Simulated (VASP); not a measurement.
# AlCo (Pm-3m) in VASP: a series of runs, part 2 of 2

VASP 6.6.1. Earlier steps stand in the parts before.

## Step 5: Single point, PBE, collinear spin, ferromagnetic start

This run uses another cell than the first one, of 10.31 Å³/atom.

Input file INCAR:

```
ALGO = Normal ; EDIFF = 1E-6
ENCUT = 600 ; GGA = PE
GGA_COMPAT = F ; ISIF = 2
ISMEAR = -1 ; ISPIN = 2
LASPH = T ; LCHARG = T
LELF = T ; LMAXMIX = 4
LORBIT = 11 ; LREAL = F
LVHAR = T ; LWAVE = F
MAGMOM = 0 1.8 ; NBANDS = 17
NELM = 200 ; PREC = Accurate
SIGMA = 0.05
```

Input file KPOINTS:

```
k-points
0
Gamma
  10 10 10
```

Input file POSCAR:

```
AlCo
1.0
    2.7421200587      0.0000000000      0.0000000000
    0.0000000000      2.7421200587      0.0000000000
    0.0000000000      0.0000000000      2.7421200587
Al Co
1 1
Direct
    0.0000000000      0.0000000000      0.0000000000
    0.5000000000      0.5000000000      0.5000000000
```

Potentials or basis: VASP PAW PBE potentials, release 64 (Al, Co).

Command:

```console
cat potpaw_PBE.64/Al/POTCAR potpaw_PBE.64/Co/POTCAR > POTCAR
mpirun -np 1 vasp_std > vasp.out
```

OUTCAR:

```text
EDIFF = 1E-6
   ENCUT = 600
   GGA = PE
   ISIF = 2
   ISMEAR = -1
   ISPIN = 2
   LASPH = T
   LORBIT = 11
   LREAL = F
   NELM = 200
   PREC = Accurate

 ion  position               nearest neighbor table
   1  0.000  0.000  0.000-   2 2.37   2 2.37   2 2.37   2 2.37   2 2.37   2 2.37   2 2.37   2 2.37

   2  0.500  0.500  0.500-   1 2.37   1 2.37   1 2.37   1 2.37   1 2.37   1 2.37   1 2.37   1 2.37

  LATTYP: Found a simple cubic cell.
 ALAT       =     2.7421200587

  Lattice vectors:

 A1 = (   2.7421200587,   0.0000000000,   0.0000000000)
 A2 = (   0.0000000000,   2.7421200587,   0.0000000000)
[... 1176 lines left out ...]

 VOLUME and BASIS-vectors are now :
 -----------------------------------------------------------------------------
  energy-cutoff  :      600.00
  volume of cell :       20.62
      direct lattice vectors                 reciprocal lattice vectors
     2.742120059  0.000000000  0.000000000     0.364681334  0.000000000  0.000000000
     0.000000000  2.742120059  0.000000000     0.000000000  0.364681334  0.000000000
     0.000000000  0.000000000  2.742120059     0.000000000  0.000000000  0.364681334

 POSITION                                       TOTAL-FORCE (eV/Angst)
 -----------------------------------------------------------------------------------
      0.00000      0.00000      0.00000         0.000000      0.000000      0.000000
      1.37106      1.37106      1.37106         0.000000      0.000000      0.000000
 -----------------------------------------------------------------------------------
    total drift:                                0.000000     -0.000000     -0.000000

  FREE ENERGIE OF THE ION-ELECTRON SYSTEM (eV)
  ---------------------------------------------------
  free  energy   TOTEN  =       -11.7983301528 eV

  energy  without entropy=      -11.7939226204  energy(sigma->0) =      -11.79612639

 total charge

# of ion       s       p       d       tot
------------------------------------------
    1        0.412   0.485   0.000   0.897
    2        0.482   0.613   7.599   8.694
--------------------------------------------------
tot          0.894   1.098   7.599   9.590

 magnetization (x)

# of ion       s       p       d       tot
------------------------------------------
    1       -0.000  -0.000   0.000  -0.000
    2       -0.000  -0.000   0.000   0.000
--------------------------------------------------
tot         -0.000  -0.000   0.000   0.000
```

OSZICAR:

```text
N       E                     dE             d eps       ncg     rms          rms(c)
DAV:   1     0.442464761663E+02    0.44246E+02   -0.52860E+03  3888   0.832E+02
DAV:   2    -0.106501650347E+02   -0.54897E+02   -0.48795E+02  4410   0.170E+02
DAV:   3    -0.130601591233E+02   -0.24100E+01   -0.23564E+01  4548   0.367E+01
DAV:   4    -0.130937952484E+02   -0.33636E-01   -0.33608E-01  4639   0.386E+00
DAV:   5    -0.130947403714E+02   -0.94512E-03   -0.94504E-03  4692   0.692E-01    0.149E+01
DAV:   6    -0.151156210631E+02   -0.20209E+01   -0.41304E+01  4328   0.714E+01    0.145E+01
DAV:   7    -0.118455291593E+02    0.32701E+01   -0.20962E+01  4449   0.453E+01    0.233E+00
DAV:   8    -0.118132462031E+02    0.32283E-01   -0.12912E-01  4779   0.261E+00    0.128E+00
DAV:   9    -0.117993597425E+02    0.13886E-01   -0.29326E-02  5197   0.146E+00    0.569E-01
DAV:  10    -0.117983148109E+02    0.10449E-02   -0.79169E-04  4370   0.194E-01    0.197E-01
DAV:  11    -0.117983234185E+02   -0.86076E-05   -0.10689E-04  4957   0.848E-02    0.129E-01
DAV:  12    -0.117983358902E+02   -0.12472E-04   -0.27619E-04  4899   0.116E-01    0.432E-02
DAV:  13    -0.117983288628E+02    0.70274E-05   -0.23779E-05  5074   0.411E-02    0.137E-02
DAV:  14    -0.117983299714E+02   -0.11086E-05   -0.39729E-06  2299   0.144E-02    0.574E-03
DAV:  15    -0.117983301528E+02   -0.18140E-06   -0.71893E-07  2125   0.677E-03
   1 F= -.11798330E+02 E0= -.11796126E+02  d E =-.440753E-02  mag=    -0.0000
```

It took 32 s on 1 thread of Intel Xeon 8481C, shared host; peak memory 0.17 GiB.

What came out:

```yaml
Free_energy: -11.7983 eV
Pressure: 27.0 GPa
Band_gap_on_the_k_mesh: zero (filled and empty bands overlap)
Net_moment: 0.00 μB per cell
Valence_electrons_inside_the_program's_atomic_spheres: Al 0.90; Co 8.69
```

Caveat: the cell stands under pressure; the moments typed at the start vanished in this run.

## Step 6: Single point, PBE, collinear spin, ferromagnetic start

This run uses another cell than the first one, of 10.91 Å³/atom.

Input file INCAR:

```
PREC = Accurate ; ENCUT = 600
EDIFF = 1E-6 ; ISMEAR = -1
SIGMA = 0.05 ; LREAL = F
LASPH = T ; NELM = 200
ALGO = Normal ; ISIF = 2
LWAVE = F ; LCHARG = F
ISPIN = 2 ; MAGMOM = 0 1.8
LORBIT = 11 ; LMAXMIX = 4
GGA = PE ; NBANDS = 17
GGA_COMPAT = F
```

Input file KPOINTS:

```
regular mesh
0
Gamma
  10 10 10
```

Input file POSCAR:

```
AlCo
1.0
    2.7941157204      0.0000000000      0.0000000000
    0.0000000000      2.7941157204      0.0000000000
    0.0000000000      0.0000000000      2.7941157204
Al Co
1 1
Direct
    0.0000000000      0.0000000000      0.0000000000
    0.5000000000      0.5000000000      0.5000000000
```

Potentials or basis: VASP PAW PBE potentials, release 64 (Al, Co).

Command:

```console
cat potpaw_PBE.64/Al/POTCAR potpaw_PBE.64/Co/POTCAR > POTCAR
mpirun -np 1 vasp_std > vasp.out
```

Wall time 24 s (1 thread of Intel Xeon 8481C, shared host); peak memory 0.18 GiB.

It converged, with:

| Quantity | Value |
| --- | --- |
| Free energy | -11.9428 eV |
| Pressure | 12.4 GPa |
| Band gap on the k mesh | zero (filled and empty bands overlap) |
| Net moment | 0.00 μB per cell |
| Valence electrons inside the program's atomic spheres | Al 0.86; Co 8.57 |

Levels at points of the mesh, in eV from the Fermi level:
Spin up:
| k point | band 3 | band 4 | band 5 | band 6 | band 7 | band 8 | band 9 | band 10 |
| --- | --- | --- | --- | --- | --- | --- | --- | --- |
| (0.00, 0.00, 0.00) | -3.23 | -0.91 | -0.91 | -0.91 | 6.28 | 6.28 | 6.28 | 8.99 |
| (0.50, 0.00, 0.00) | -2.59 | -1.86 | -1.86 | -0.79 | 0.21 | 8.48 | 10.96 | 10.96 |
| (0.50, 0.50, 0.00) | -2.79 | -2.79 | -1.64 | -1.64 | -0.25 | 2.62 | 3.81 | 13.46 |
| (0.50, 0.50, 0.50) | -4.22 | -0.21 | -0.21 | 2.40 | 2.40 | 2.40 | 4.69 | 5.66 |
Spin down:
```
           k point  band 4  band 5  band 6  band 7  band 8  band 9
(0.00, 0.00, 0.00)   -0.91   -0.91   -0.91    6.28    6.28    6.28
(0.50, 0.00, 0.00)   -1.85   -1.85   -0.79    0.21    8.48   10.96
(0.50, 0.50, 0.00)   -2.79   -1.64   -1.64   -0.25    2.62    3.81
(0.50, 0.50, 0.50)   -0.21   -0.21    2.40    2.40    2.40    4.69
```

Caveat: the cell stands under pressure; the moments typed at the start vanished in this run.
